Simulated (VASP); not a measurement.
# B16HN15 (a cell with a defect) in VASP: single point with PBE

Aim: the single point of B16HN15 (a cell with a defect) with PBE.

All numbers are computed with VASP 6.6.1; they aren't measurements. Logs are shortened: lines on timing, memory, paths and dates and some standing lists are left out, and cuts for length are marked.

## (1) The cell of the first run

The cell holds a defect, 32 atoms: a = 6.277 Å, b = 6.277 Å, c = 6.277 Å, α = 109.47°, β = 109.47°, γ = 109.47°.

## (2) Single point, PBE

The input, INCAR:

```
SYSTEM = B16HN15
  PREC = Accurate
  ENCUT = 520
  EDIFF = 1E-6
  ISMEAR = -1
  SIGMA = 0.01
  LREAL = Auto
  LASPH = .TRUE.
  NELM = 120
  ALGO = Normal
  ISIF = 2
  LWAVE = .FALSE.
  LCHARG = .FALSE.
  GGA = PE
  NELECT = 125.0
  NBANDS = 84
  GGA_COMPAT = .FALSE.
```

The input, KPOINTS:

```
Automatic mesh
0
Gamma
  1 1 1
  0.25 0.25 0.25
```

The input, POSCAR:

```
B16HN15
1.0
   -3.6241103800      3.6241103800     -3.6241103800
    3.6241103800      3.6241103800      3.6241103800
    3.6241103800     -3.6241103800     -3.6241103800
B N H
16 15 1
Direct
    0.0051297365      0.0047377959      0.0060417800
   -0.0026699748      0.2515886854      0.7499056922
   -0.0021615143      0.5010819573      0.5023986285
    0.0056283323      0.7557384217      0.2540474655
    0.2517166337      0.0051695803      0.7501281022
    0.3058018550      0.3016397289      0.5463708764
    0.2490467684      0.4978216969      0.2517181843
    0.2422974728      0.7466360939     -0.0031299085
    0.5014283308     -0.0238673173      0.4894635764
    0.5015047803      0.2499478070      0.2333407362
    0.5014732617      0.5050727218      0.0084977841
    0.5014687008      0.7609664448      0.7541612729
    0.7606262463      0.0057993193      0.2560236264
    0.7512168539      0.2549075809     -0.0001399898
    0.6970726463      0.4973373628      0.7420210405
    0.7538971458      0.7502760893      0.5041391145
    0.0186960277      0.0096861307      0.2592131312
    0.0005918806      0.2513032319      0.0018607862
   -0.0157031145      0.4924597090      0.7419897649
    0.0023574205      0.7521936256      0.5027457878
    0.2487675749     -0.0006210744     -0.0040836453
    0.2527101146      0.2587880743      0.7602455255
    0.2523763652      0.5120983993      0.5077730469
    0.2451783830      0.7377006286      0.2445540577
    0.5014678866      0.0060502381      0.7506983045
    0.5014805152      0.5030146116      0.2538619610
    0.5014720883      0.7553167476      0.0036036877
    0.7577434262     -0.0059628280      0.5008483602
    0.7541947536      0.2520988933      0.2486402841
    0.7502175436      0.5075501652      0.0089937987
    0.7505827504      0.7612324347      0.7568713532
    0.5013192834      0.1399699544      0.4323099476
```

Potentials or basis: VASP PAW PBE potentials, release 64 (B, N, H).

Run with:

```sh
> cat potpaw_PBE.64/B/POTCAR potpaw_PBE.64/N/POTCAR potpaw_PBE.64/H/POTCAR > POTCAR
> mpirun -np 1 vasp_std > vasp.out
```

OUTCAR:

```text
SYSTEM = B16HN15
   PREC = Accurate
   ENCUT = 520
   EDIFF = 1E-6
   ISMEAR = -1
   LREAL = Auto
   LASPH = .TRUE.
   NELM = 120
   ISIF = 2
   GGA = PE
   NELECT = 125.0

 ion  position               nearest neighbor table
   1  0.005  0.005  0.006-  17 1.55  21 1.56  31 1.56  18 1.57
   2  0.997  0.252  0.750-  19 1.56  28 1.56  22 1.57  18 1.58
   3  0.998  0.501  0.502-  19 1.55  29 1.56  23 1.56  20 1.57
   4  0.006  0.756  0.254-  17 1.56  24 1.56  30 1.57  20 1.58
   5  0.252  0.005  0.750-  21 1.56  25 1.56  20 1.57  22 1.57
   6  0.306  0.302  0.546-  23 1.54  22 1.57  17 1.81  15 2.01
   7  0.249  0.498  0.252-  24 1.53  18 1.56  26 1.57  23 1.57
   8  0.242  0.747  0.997-  24 1.57  21 1.58  27 1.60  19 1.61
   9  0.501  0.976  0.489-  32 1.20  24 1.55  28 1.55  25 1.59
  10  0.502  0.250  0.233-  26 1.55  29 1.55  21 1.55
  11  0.501  0.505  0.008-  26 1.54  30 1.56  22 1.56  27 1.58
  12  0.501  0.761  0.754-  25 1.55  23 1.56  31 1.56  27 1.58
  13  0.761  0.006  0.256-  28 1.57  29 1.58  27 1.60  17 1.61
  14  0.751  0.255  1.000-  29 1.56  25 1.56  18 1.57  30 1.57
  15  0.697  0.497  0.742-  31 1.54  30 1.57  19 1.81   6 2.01
  16  0.754  0.750  0.504-  28 1.53  20 1.56  26 1.57  31 1.57
[... 13 lines left out ...]
  30  0.750  0.508  0.009-  11 1.56   4 1.57  14 1.57  15 1.57
  31  0.751  0.761  0.757-  15 1.54  12 1.56   1 1.56  16 1.57
  32  0.501  0.140  0.432-   9 1.20

  LATTYP: Found a body centered cubic cell.
 ALAT       =     7.2482207600

  Lattice vectors:

 A1 = (  -3.6241103800,   3.6241103800,  -3.6241103800)
 A2 = (   3.6241103800,   3.6241103800,   3.6241103800)
 A3 = (   3.6241103800,  -3.6241103800,  -3.6241103800)

Analysis of symmetry for initial positions (statically):
=====================================================================
 Subroutine PRICEL returns:
 Original cell was already a primitive cell.

 Routine SETGRP: Setting up the symmetry group for a
 body centered cubic supercell.

 Subroutine GETGRP returns: Found  1 space group operations
 (whereof  1 operations were pure point group operations)
 out of a pool of 48 trial point group operations.

The static configuration has the point symmetry C_1 .

Analysis of symmetry for dynamics (positions and initial velocities):
=====================================================================
 Subroutine PRICEL returns:
 Original cell was already a primitive cell.

 Routine SETGRP: Setting up the symmetry group for a
 body centered cubic supercell.

 Subroutine GETGRP returns: Found  1 space group operations
 (whereof  1 operations were pure point group operations)
 out of a pool of 48 trial point group operations.

The dynamic configuration has the point symmetry C_1 .

 Subroutine INISYM returns: Found  1 space group operations
 (whereof  1 operations are pure point group operations),
 and found     1 'primitive' translations

----------------------------------------------------------------------------------------

                                     Primitive cell

  volume of cell :     190.3988

  direct lattice vectors                    reciprocal lattice vectors
    -3.624110380  3.624110380 -3.624110380     0.000000000  0.137964893 -0.137964893
     3.624110380  3.624110380  3.624110380     0.137964893  0.137964893  0.000000000
     3.624110380 -3.624110380 -3.624110380     0.137964893  0.000000000 -0.137964893

  length of vectors
     6.277143310  6.277143310  6.277143310     0.195111823  0.195111823  0.195111823

  position of ions in fractional coordinates (direct lattice)
     0.005129737  0.004737796  0.006041780
     0.997330025  0.251588685  0.749905692
     0.997838486  0.501081957  0.502398629
     0.005628332  0.755738422  0.254047466
     0.251716634  0.005169580  0.750128102
     0.305801855  0.301639729  0.546370876
[... 24 lines left out ...]
     0.750582750  0.761232435  0.756871353
     0.501319283  0.139969954  0.432309948

  ion indices of the primitive-cell ions
   primitive index   ion index
                 1           1
                 2           2
                 3           3
                 4           4
                 5           5
                 6           6
[... 24 lines left out ...]
                31          31
                32          32

----------------------------------------------------------------------------------------

 KPOINTS: Automatic mesh

Automatic generation of k-mesh.
 Grid dimensions read from file:
 generate k-points for:    1    1    1

 Generating k-lattice:

  Cartesian coordinates                     Fractional coordinates (reciprocal lattice)
     0.000000000  0.137964893 -0.137964893     1.000000000  0.000000000  0.000000000
     0.137964893  0.137964893  0.000000000     0.000000000  1.000000000  0.000000000
     0.137964893  0.000000000 -0.137964893     0.000000000  0.000000000  1.000000000

  Length of vectors
     0.195111823  0.195111823  0.195111823

  Shift w.r.t. Gamma in fractional coordinates (k-lattice)
     0.250000000  0.250000000  0.250000000

 Subroutine IBZKPT returns following result:
 ===========================================

 Found      1 irreducible k-points:

 Following reciprocal coordinates:
            Coordinates               Weight
  0.250000  0.250000  0.250000      2.000000
   k-points           NKPTS =      1   k-points in BZ     NKDIM =      1   number of bands    NBANDS=     84
   number of dos      NEDOS =    301   number of ions     NIONS =     32
   total plane-waves  NPLWV = 110592
   dimension x,y,z NGX =    48 NGY =   48 NGZ =   48
   dimension x,y,z NGXF=    96 NGYF=   96 NGZF=   96
   ions per type =              16  15   1
   NGX,Y,Z   is equivalent  to a cutoff of  12.71, 12.71, 12.71 a.u.
   NGXF,Y,Z  is equivalent  to a cutoff of  25.42, 25.42, 25.42 a.u.
 SYSTEM =  B16HN15
   PREC   = accura    normal or accurate (medium, high low for compatibility)
   ISTART =      0    job   : 0-new  1-cont  2-samecut
   ICHARG =      2    charge: 1-file 2-atom 10-const
   ISPIN  =      1    spin polarized calculation?
   LNONCOLLINEAR =      F non collinear calculations
   LSORBIT =      F    spin-orbit coupling
   LASPH  =      T    aspherical Exc in radial PAW
   ENCUT  =  520.0 eV  38.22 Ry    6.18 a.u.  11.67 11.67 11.67*2*pi/ulx,y,z
   NELM   =    120;   NELMIN=  2; NELMDL= -5     # of ELM steps
   EDIFF  = 0.1E-05   stopping-criterion for ELM
   LREAL  =      T    real-space projection
   EDIFFG = 0.1E-04   stopping-criterion for IOM
   NSW    =      0    number of steps for IOM
   IBRION =     -1    ionic relax: 0-MD 1-quasi-New 2-CG
   NFREE  =      0    steps in history (QN), initial steepest desc. (CG)
   ISIF   =      2    stress and relaxation
   ISYM   =      2    0-nonsym 1-usesym 2-fastsym
   POTIM  = 0.5000    time-step for ionic-motion
   TEBEG  =    0.0;   TEEND  =   0.0 temperature during run
   PSTRESS=    0.0 pullay stress
   NELECT =     125.0000    total number of electrons
   NUPDOWN=      -1.0000    fix difference up-down
   EMIN   =  10.00;   EMAX   =-10.00  energy-range for DOS
   EFERMI =   0.00;   METHOD = LEGACY
   ISMEAR =    -1;   SIGMA  =   0.01  broadening in eV -4-tet -1-fermi 0-gaus
   EFERMI_NEDOS =   21; number of points for ismear=-14 and -15
   IALGO  =     38    algorithm
   IMIX   =      4    mixing-type and parameters
     AMIX     =   0.40;   BMIX     =  1.00
     AMIX_MAG =   1.60;   BMIX_MAG =  1.00
  volume/ion in A,a.u.               =       5.95        40.15
  Fermi-wavevector in a.u.,A,eV,Ry     =   1.422842  2.688782 27.544724  2.024480
  Thomas-Fermi vector in A             =   2.543503
   LORBIT       =      0    0 simple, 1 ext, 2 COOP (PROOUT), +10 PAW based schemes
   GGA     = PE    functional components
   LHFCALC =     F    Hartree Fock is set to
   AEXX    =    0.0000 exact exchange contribution
   IVDW    =     0    specifies the selected vdW correction
   LEPSILON=     F    determine dielectric tensor
   LRPA    =     F    only Hartree local field effects (RPA)
 non-spin polarized calculation
  energy-cutoff  :      520.00
  volume of cell :      190.40
 maximum number of plane-waves:      5072
 NGX is ok and might be reduce to    48

 number of electron     125.0000007 magnetization

 Free energy of the ion-electron system (eV)
  ---------------------------------------------------
  ext. energy  EPLUGINS =         0.00000000
  ---------------------------------------------------
  free energy    TOTEN  =      -254.48128744 eV

  energy without entropy =     -254.46742450  energy(sigma->0) =     -254.47435597

 E-fermi :  11.2264     XC(G=0): -12.7149

 val. band max:        8.6910924983   @ k =   0.2500   0.2500   0.2500
 cond. band min:      11.2264444831   @ k =   0.2500   0.2500   0.2500
 fundamental gap:      2.5353519848
 Fermi energy:        11.2264444831

 k-point     1 :       0.2500    0.2500    0.2500
  band No.  band energies     occupation
      1     -11.8843      2.00000
      2     -11.8049      2.00000
      3     -11.6801      2.00000
      4     -11.0962      2.00000
      5      -8.8286      2.00000
      6      -8.7900      2.00000
[... 66 lines left out ...]
     73      14.8857      0.00000
     74      15.1743      0.00000
 [bands above 74 left out]

------------------------ aborting loop because EDIFF is reached ----------------------------------------

  FORCE on cell =-STRESS in cart. coord.  units (eV):
  Direction    XX          YY          ZZ          XY          YZ          ZX
  --------------------------------------------------------------------------------------
  -------------------------------------------------------------------------------------
  Total       28.8398233     10.2893257     10.2766696      3.2461608     10.4168301      3.2498485
  in kB      242.6827658     86.5831247     86.4766255     27.3159540     87.6560549     27.3469855
  external PRESSURE =     138.5808387 kB  Pullay stress =       0.0000000 kB

 VOLUME and BASIS-vectors are now :
 -----------------------------------------------------------------------------
  energy-cutoff  :      520.00
  volume of cell :      190.40
      direct lattice vectors                 reciprocal lattice vectors
    -3.624110380  3.624110380 -3.624110380     0.000000000  0.137964893 -0.137964893
     3.624110380  3.624110380  3.624110380     0.137964893  0.137964893  0.000000000
     3.624110380 -3.624110380 -3.624110380     0.137964893  0.000000000 -0.137964893

 POSITION                                       TOTAL-FORCE (eV/Angst)
 -----------------------------------------------------------------------------------
      0.02048      0.01386     -0.02332        -0.001225      0.002380      0.000164
      0.01509      1.80848     -5.42039        -0.001064     -0.000722     -0.001251
      0.02045      3.61151     -3.62105        -0.001462     -0.000197      0.004559
      3.63918      1.83858      1.79779        -0.001400     -0.005476     -0.001090
      1.82503     -1.78756     -3.61206        -0.003817     -0.000215     -0.001674
      1.96502      0.22133     -1.99519        -0.028781      0.004899      0.004294
[... 24 lines left out ...]
      2.78158      2.73600     -2.70439         0.004700      0.011371     -0.006698
      0.25717      0.75736     -2.87631         0.016424      0.019089      0.014381
 -----------------------------------------------------------------------------------
    total drift:                               -0.008704     -0.001807      0.002871

  FREE ENERGIE OF THE ION-ELECTRON SYSTEM (eV)
  ---------------------------------------------------
  free  energy   TOTEN  =      -254.4812874388 eV

  energy  without entropy=     -254.4674244952  energy(sigma->0) =     -254.47435597
```

It took 61 s on 1 thread of Intel Xeon 8481C, shared host; peak memory 0.33 GiB.

Results:

| Item | Value |
| --- | --- |
| Free energy | -254.4813 eV |
| Largest force | 0.035 eV/Å |

Forces on the atoms (eV/Å):
```
B   -0.001  0.002  0.000
B   -0.001 -0.001 -0.001
B   -0.001  0.000  0.005
B   -0.001 -0.005 -0.001
B   -0.004  0.000 -0.002
B   -0.029  0.005  0.004
B   -0.003 -0.007 -0.009
B   -0.004 -0.001  0.001
B    0.011 -0.004 -0.007
B    0.015 -0.012 -0.008
B   -0.001  0.004  0.006
B    0.001  0.004  0.002
B    0.001  0.003 -0.004
B   -0.001 -0.001  0.000
B   -0.035  0.004  0.001
B   -0.003 -0.009 -0.006
N    0.013  0.000 -0.008
N   -0.001  0.000  0.007
N    0.019 -0.009  0.001
N   -0.001  0.007  0.002
N    0.000 -0.003 -0.002
N   -0.005 -0.013  0.001
N    0.005 -0.005  0.016
N   -0.001 -0.010  0.011
N    0.010  0.002  0.003
N    0.009  0.001  0.001
N    0.001  0.005  0.003
N   -0.004  0.010 -0.010
N   -0.005  0.000 -0.001
N   -0.006  0.004 -0.014
N    0.005  0.011 -0.007
H    0.016  0.019  0.014
```

Levels at points of the mesh, in eV from the Fermi level:
```tsv
k point	band 61	band 62	band 63	band 64	band 65	band 66
(0.25, 0.25, 0.25)	-5.16	-2.54	0.00	1.61	2.04	2.98
```

Caveat: the k points lie up to 1.23 Å⁻¹ apart, too coarse for converged energies and pressures of a metal; the cell carries a net charge on a neutralising background, which shifts energy and pressure; the cell is charged against a uniform background, so pressure and absolute levels hang on convention; an odd number of electrons without spin polarisation forces a metal; a magnetic or distorted state may lie lower.
